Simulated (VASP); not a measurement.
# HfN (Fm-3m) in VASP: single point with PBE

Aim: the single point of HfN with PBE.

Program: VASP 6.6.1. These are calculated values, not measurements. Logs are shortened: lines on timing, memory, paths and dates and some standing lists are left out, and cuts for length are marked.

### Step 1. The cell of the first run

The structure is cubic, space group Fm-3m (No. 225). The conventional cell has a = 4.548 Å, b = 4.548 Å, c = 4.548 Å, α = 90.00°, β = 90.00°, γ = 90.00°. Hf (site symmetry m-3m) has 6 N at 2.27 Å within 3.0 Å. Within 3.0 Å of N (site symmetry m-3m) lie 6 Hf at 2.27 Å.

### Step 2. Single point, PBE

Input file INCAR:

```
SYSTEM = HfN
PREC = Accurate
ENCUT = 600
EDIFF = 1E-6
ISMEAR = 0
SIGMA = 0.1
LREAL = .FALSE.
LASPH = .TRUE.
NELM = 120
ALGO = Normal
ISIF = 2
LWAVE = .FALSE.
LCHARG = .TRUE.
GGA = PE
LELF = .TRUE.
LVHAR = .TRUE.
NBANDS = 14
GGA_COMPAT = .FALSE.
```

Input file KPOINTS:

```
regular mesh
0
G
  16 16 16
  0 0 0
```

Input file POSCAR:

```
HfN
1.0
    0.0000000000      2.2738966260      2.2738966260
    2.2738966260      0.0000000000      2.2738966260
    2.2738966260      2.2738966260      0.0000000000
Hf N
1 1
Direct
    0.0000000000      0.0000000000      0.0000000000
    0.5000000000      0.5000000000      0.5000000000
```

Potentials or basis: VASP PAW PBE potentials, release 64 (Hf_pv, N).

The run is started by

```
$ cat potpaw_PBE.64/Hf_pv/POTCAR potpaw_PBE.64/N/POTCAR > POTCAR
$ mpirun -np 1 vasp_std > vasp.out
```

OUTCAR:

```text
SYSTEM = HfN
   PREC = Accurate
   ENCUT = 600
   EDIFF = 1E-6
   ISMEAR = 0
   LREAL = .FALSE.
   LASPH = .TRUE.
   NELM = 120
   ISIF = 2
   GGA = PE

 ion  position               nearest neighbor table
   1  0.000  0.000  0.000-   2 2.27   2 2.27   2 2.27   2 2.27   2 2.27   2 2.27
   2  0.500  0.500  0.500-   1 2.27   1 2.27   1 2.27   1 2.27   1 2.27   1 2.27

  LATTYP: Found a face centered cubic cell.
 ALAT       =     4.5477932520

  Lattice vectors:

 A1 = (   0.0000000000,   2.2738966260,   2.2738966260)
 A2 = (   2.2738966260,   0.0000000000,   2.2738966260)
 A3 = (   2.2738966260,   2.2738966260,   0.0000000000)

Analysis of symmetry for initial positions (statically):
=====================================================================
 Subroutine PRICEL returns:
 Original cell was already a primitive cell.

 Routine SETGRP: Setting up the symmetry group for a
 face centered cubic supercell.

 Subroutine GETGRP returns: Found 48 space group operations
 (whereof 48 operations were pure point group operations)
 out of a pool of 48 trial point group operations.

The static configuration has the point symmetry O_h .

Analysis of symmetry for dynamics (positions and initial velocities):
=====================================================================
 Subroutine PRICEL returns:
 Original cell was already a primitive cell.

 Routine SETGRP: Setting up the symmetry group for a
 face centered cubic supercell.

 Subroutine GETGRP returns: Found 48 space group operations
 (whereof 48 operations were pure point group operations)
 out of a pool of 48 trial point group operations.

The dynamic configuration has the point symmetry O_h .

 Subroutine INISYM returns: Found 48 space group operations
 (whereof 48 operations are pure point group operations),
 and found     1 'primitive' translations

----------------------------------------------------------------------------------------

                                     Primitive cell

  volume of cell :      23.5148

  direct lattice vectors                    reciprocal lattice vectors
     0.000000000  2.273896626  2.273896626    -0.219886865  0.219886865  0.219886865
     2.273896626  0.000000000  2.273896626     0.219886865 -0.219886865  0.219886865
     2.273896626  2.273896626  0.000000000     0.219886865  0.219886865 -0.219886865

  length of vectors
     3.215775448  3.215775448  3.215775448     0.380855222  0.380855222  0.380855222

  position of ions in fractional coordinates (direct lattice)
     0.000000000  0.000000000  0.000000000
     0.500000000  0.500000000  0.500000000

  ion indices of the primitive-cell ions
   primitive index   ion index
                 1           1
                 2           2

----------------------------------------------------------------------------------------

 KPOINTS: regular mesh

Automatic generation of k-mesh.
 Grid dimensions read from file:
 generate k-points for:   16   16   16

 Generating k-lattice:

  Cartesian coordinates                     Fractional coordinates (reciprocal lattice)
    -0.013742929  0.013742929  0.013742929     0.062500000  0.000000000  0.000000000
     0.013742929 -0.013742929  0.013742929     0.000000000  0.062500000  0.000000000
     0.013742929  0.013742929 -0.013742929     0.000000000  0.000000000  0.062500000

  Length of vectors
     0.023803451  0.023803451  0.023803451

  Shift w.r.t. Gamma in fractional coordinates (k-lattice)
     0.000000000  0.000000000  0.000000000

 Subroutine IBZKPT returns following result:
 ===========================================

 Found    145 irreducible k-points:

 Following reciprocal coordinates:
            Coordinates               Weight
  0.000000  0.000000  0.000000      1.000000
  0.062500  0.000000  0.000000      8.000000
  0.125000  0.000000  0.000000      8.000000
  0.187500  0.000000  0.000000      8.000000
  0.250000  0.000000  0.000000      8.000000
  0.312500  0.000000  0.000000      8.000000
[... 16 lines left out ...]
 -0.125000  0.062500  0.000000     24.000000
 -0.062500  0.062500  0.000000     12.000000
 [... further k-points ...]
   k-points           NKPTS =    145   k-points in BZ     NKDIM =    145   number of bands    NBANDS=     14
   number of dos      NEDOS =    301   number of ions     NIONS =      2
   total plane-waves  NPLWV =  21952
   dimension x,y,z NGX =    28 NGY =   28 NGZ =   28
   dimension x,y,z NGXF=    56 NGYF=   56 NGZF=   56
   ions per type =               1   1
   NGX,Y,Z   is equivalent  to a cutoff of  14.48, 14.48, 14.48 a.u.
   NGXF,Y,Z  is equivalent  to a cutoff of  28.95, 28.95, 28.95 a.u.
 SYSTEM =  HfN
   PREC   = accura    normal or accurate (medium, high low for compatibility)
   ISTART =      0    job   : 0-new  1-cont  2-samecut
   ICHARG =      2    charge: 1-file 2-atom 10-const
   ISPIN  =      1    spin polarized calculation?
   LNONCOLLINEAR =      F non collinear calculations
   LSORBIT =      F    spin-orbit coupling
   LASPH  =      T    aspherical Exc in radial PAW
   ENCUT  =  600.0 eV  44.10 Ry    6.64 a.u.   6.42  6.42  6.42*2*pi/ulx,y,z
   NELM   =    120;   NELMIN=  2; NELMDL= -5     # of ELM steps
   EDIFF  = 0.1E-05   stopping-criterion for ELM
   LREAL  =      F    real-space projection
   EDIFFG = 0.1E-04   stopping-criterion for IOM
   NSW    =      0    number of steps for IOM
   IBRION =     -1    ionic relax: 0-MD 1-quasi-New 2-CG
   NFREE  =      0    steps in history (QN), initial steepest desc. (CG)
   ISIF   =      2    stress and relaxation
   ISYM   =      2    0-nonsym 1-usesym 2-fastsym
   POTIM  = 0.5000    time-step for ionic-motion
   TEBEG  =    0.0;   TEEND  =   0.0 temperature during run
   PSTRESS=    0.0 pullay stress
   NELECT =      15.0000    total number of electrons
   NUPDOWN=      -1.0000    fix difference up-down
   EMIN   =  10.00;   EMAX   =-10.00  energy-range for DOS
   EFERMI =   0.00;   METHOD = LEGACY
   ISMEAR =     0;   SIGMA  =   0.10  broadening in eV -4-tet -1-fermi 0-gaus
   EFERMI_NEDOS =   21; number of points for ismear=-14 and -15
   IALGO  =     38    algorithm
   IMIX   =      4    mixing-type and parameters
     AMIX     =   0.40;   BMIX     =  1.00
     AMIX_MAG =   1.60;   BMIX_MAG =  1.00
  volume/ion in A,a.u.               =      11.76        79.34
  Fermi-wavevector in a.u.,A,eV,Ry     =   1.409260  2.663116 27.021367  1.986014
  Thomas-Fermi vector in A             =   2.531334
   LORBIT       =      0    0 simple, 1 ext, 2 COOP (PROOUT), +10 PAW based schemes
   GGA     = PE    functional components
   LHFCALC =     F    Hartree Fock is set to
   AEXX    =    0.0000 exact exchange contribution
   IVDW    =     0    specifies the selected vdW correction
   LEPSILON=     F    determine dielectric tensor
   LRPA    =     F    only Hartree local field effects (RPA)
 non-spin polarized calculation
 Gauss-broadening in eV      SIGMA  =   0.10
  energy-cutoff  :      600.00
  volume of cell :       23.51
 maximum number of plane-waves:       817
 NGX is ok and might be reduce to    28

 number of electron      15.0000000 magnetization

 Free energy of the ion-electron system (eV)
  ---------------------------------------------------
  ext. energy  EPLUGINS =         0.00000000
  ---------------------------------------------------
  free energy    TOTEN  =       -21.76070368 eV

  energy without entropy =      -21.75774223  energy(sigma->0) =      -21.75922295

 E-fermi :   8.2102     XC(G=0): -12.6292

 val. band max:        8.2095121699   @ k =  -0.1250   0.0625   0.0000
 cond. band min:       8.2134373627   @ k =   0.3750   0.1250   0.0000
 fundamental gap:      0.0039251927
 Fermi energy:         8.2101793891

 k-point     1 :       0.0000    0.0000    0.0000
  band No.  band energies     occupation
      1     -23.0210      2.00000
      2     -23.0210      2.00000
      3     -23.0210      2.00000
      4      -9.1837      2.00000
      5       5.2059      2.00000
      6       5.2059      2.00000
      7       5.2059      2.00000
      8       7.8736      2.00000
      9       7.8736      2.00000
     10       7.8736      2.00000
     11       9.8201      0.00000
     12      10.1305      0.00000
     13      10.1305      0.00000
     14      17.7266      0.00000

 k-point     2 :       0.0625    0.0000    0.0000
  band No.  band energies     occupation
      1     -23.0581      2.00000
      2     -23.0242      2.00000
      3     -23.0242      2.00000
      4      -9.0973      2.00000
      5       4.8023      2.00000
      6       4.9777      2.00000
      7       4.9777      2.00000
      8       7.9807      1.99883
      9       8.0051      1.99628
     10       8.0051      1.99628
     11      10.1161      0.00000
     12      10.4263      0.00000
     13      10.4263      0.00000
     14      18.0268      0.00000

 k-point     3 :       0.1250    0.0000    0.0000
  band No.  band energies     occupation
      1     -23.1621      2.00000
      2     -23.0331      2.00000
      3     -23.0331      2.00000
      4      -8.8484      2.00000
      5       3.9007      2.00000
      6       4.4471      2.00000
      7       4.4471      2.00000
      8       8.1628      1.49745
      9       8.3515      0.04571
     10       8.3515      0.04571
     11      10.8643      0.00000
     12      11.1979      0.00000
     13      11.1979      0.00000
     14      18.8597      0.00000
[... 324 lines left out ...]
 k-point    23 :      -0.1250    0.0625    0.0000
  band No.  band energies     occupation
      1     -23.2225      2.00000
      2     -23.0649      2.00000
      3     -23.0284      2.00000
      4      -8.6713      2.00000
      5       3.3164      2.00000
      6       3.9918      2.00000
      7       4.4153      2.00000
      8       8.2095      1.00753
      9       8.3273      0.09765
     10       9.0243      0.00000
     11      10.5964      0.00000
     12      11.8452      0.00000
     13      12.1323      0.00000
     14      19.4451      0.00000

 k-point    24 :      -0.0625    0.0625    0.0000
  band No.  band energies     occupation
      1     -23.1095      2.00000
      2     -23.0434      2.00000
      3     -23.0229      2.00000
      4      -8.9585      2.00000
      5       4.1992      2.00000
      6       4.5626      2.00000
      7       4.8654      2.00000
      8       8.0315      1.98849
      9       8.0440      1.98125
     10       8.4681      0.00027
     11      10.1511      0.00000
     12      10.9285      0.00000
     13      11.1361      0.00000
     14      18.5026      0.00000

 [... further k-points ...]

------------------------ aborting loop because EDIFF is reached ----------------------------------------

  FORCE on cell =-STRESS in cart. coord.  units (eV):
  Direction    XX          YY          ZZ          XY          YZ          ZX
  --------------------------------------------------------------------------------------
  -------------------------------------------------------------------------------------
  Total       -0.3596504     -0.3596504     -0.3596504     -0.0000000      0.0000000      0.0000000
  in kB      -24.5046790    -24.5046790    -24.5046790     -0.0000000      0.0000000      0.0000000
  external PRESSURE =     -24.5046790 kB  Pullay stress =       0.0000000 kB

 VOLUME and BASIS-vectors are now :
 -----------------------------------------------------------------------------
  energy-cutoff  :      600.00
  volume of cell :       23.51
      direct lattice vectors                 reciprocal lattice vectors
     0.000000000  2.273896626  2.273896626    -0.219886865  0.219886865  0.219886865
     2.273896626  0.000000000  2.273896626     0.219886865 -0.219886865  0.219886865
     2.273896626  2.273896626  0.000000000     0.219886865  0.219886865 -0.219886865

 POSITION                                       TOTAL-FORCE (eV/Angst)
 -----------------------------------------------------------------------------------
      0.00000      0.00000      0.00000         0.000000     -0.000000      0.000000
      2.27390      2.27390      2.27390        -0.000000      0.000000     -0.000000
 -----------------------------------------------------------------------------------
    total drift:                                0.000000      0.000000      0.000000

  FREE ENERGIE OF THE ION-ELECTRON SYSTEM (eV)
  ---------------------------------------------------
  free  energy   TOTEN  =       -21.7607036781 eV

  energy  without entropy=      -21.7577422282  energy(sigma->0) =      -21.75922295
```

Run time: 80 s. Hardware: 1 thread of Intel Xeon 8259CL, shared host; peak memory 0.21 GiB.

What came out:

```
Free energy            : -21.7607 eV
Pressure               : -2.5 GPa
Band gap on the k mesh : zero (an odd number of electrons rules out a gap without spin polarisation)
```

Caveat: spin-orbit coupling is left out, which moves the levels of the heavy elements; an odd number of electrons without spin polarisation forces a metal; a magnetic or distorted state may lie lower.
